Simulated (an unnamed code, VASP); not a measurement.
# BH12C3N in VASP and in the unnamed code

```
B H C N
1.0
     4.58426    2.64672    1.91574
    -4.58426    2.64672    1.91574
     0.00000   -5.29345    1.91574
B H C N
1 12 3 1
Direct
  0.92228 0.92228 0.92228
  0.27553 0.53615 0.27553
  0.27553 0.27553 0.53615
  0.53615 0.27553 0.27553
  0.40209 0.85894 0.59764
  0.59764 0.40209 0.85894
  0.85894 0.59764 0.40209
  0.59764 0.85894 0.40209
  0.85894 0.40209 0.59764
  0.40209 0.59764 0.85894
  0.05896 0.05896 0.83724
  0.83724 0.05896 0.05896
  0.05896 0.83724 0.05896
  0.46694 0.72906 0.46694
  0.46694 0.46694 0.72906
  0.72906 0.46694 0.46694
  0.64346 0.64346 0.64346
```

Alike in both runs: functional PBEsol; k mesh 6 × 6 × 6; occupations gaussian, width 0.02 eV; no spin polarisation.

The unnamed code relaxed the structure, and its values are those at the end. VASP's run is a single point on that final structure, the one shown.

|  | VASP | unnamed code |
| --- | --- | --- |
| version | VASP 6.6.1 | unnamed code |
| potentials or method | VASP PAW PBE potentials, release 64 (B, H, C, N) | scalar-relativistic, plane waves, PAW |
| plane-wave cutoff (eV) | 520 | 420 |
| valence electrons in the cell | 32 | 32 |

The unnamed code gave:

* gap on the k mesh at the Fermi level (eV): 6.08
* least direct gap on the mesh (eV): 6.22
* pressure (GPa): 0.0
* rms of the force components (eV/Å): 0.001

Task: What did VASP give for the same quantities?

Result: gap on the k mesh at the Fermi level (eV): 6.08; least direct gap on the mesh (eV): 6.22; pressure (GPa): 0.1; rms of the force components (eV/Å): 0.017.

VASP's potentials were made for PBE, not for PBEsol.

Run times:

|  | VASP | unnamed code |
| --- | --- | --- |
| wall time | not given | 27 s |
| run on | 1 core | 4 threads |
| processor | AMD EPYC 9R45 (Zen 5) | Intel Xeon Platinum 8375C (Ice Lake) |
| launch command | `mpirun -np 1 vasp_std > vasp.out` | `dft run input.yaml --threads 4 --pin off --max-ram 10240MiB --backend cpu --events-out ev --progress --plain --runs-dir out` |

Each time is that of a single run on a host shared with other jobs, which can slow it. The unnamed code's time covers its whole relaxation, of 10 steps. The unnamed code was a development build.
